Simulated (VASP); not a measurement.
Crystal: Fe.

```
CELL_PARAMETERS angstrom
-1.44300 1.44300 1.44300
1.44300 -1.44300 1.44300
1.44300 1.44300 -1.44300
ATOMIC_POSITIONS crystal
Fe 0.00000 0.00000 0.00000
```

Base run:

* Program: VASP 6.6.1
* Functional: PBEsol
* Potentials or basis: VASP PAW PBE potentials, release 64 (Fe)
* Cutoff: 600 eV
* k mesh: 14 × 14 × 14
* Occupations: fermi-dirac, width 0.1 eV
* Spin: collinear spin, ferromagnetic start
* Starting moments: [4.18] μB
* Fixed moment: 4.2 μB

Its results: pressure 55.3 GPa; site moments Fe +3.96 μB.

Q: The run is repeated on the same cell with these changes: fixed moment from 4.2 μB to 2.1 μB; moments at the start from [4.18] to [2.37]. What comes out?

A: Pressure -20.8 GPa; site moments Fe +2.10 μB.

Caveats: the PAW data sets were made with another functional, which shifts forces and pressure a little; the total moment is fixed, so each spin has its own Fermi level and the state may be an excited one; the cell stands under pressure (at least some runs); the cell stands under tension (at least some runs).

Of two timed runs behind this (PBEsol single point), the shorter needed 32 s of wall time and the longer 40 s, on one MPI rank of AMD EPYC 7R43 (Zen 3) or Intel Xeon 8481C. Launch command: `mpirun -np 1 vasp_std > vasp.out`. The hosts were shared with other jobs.
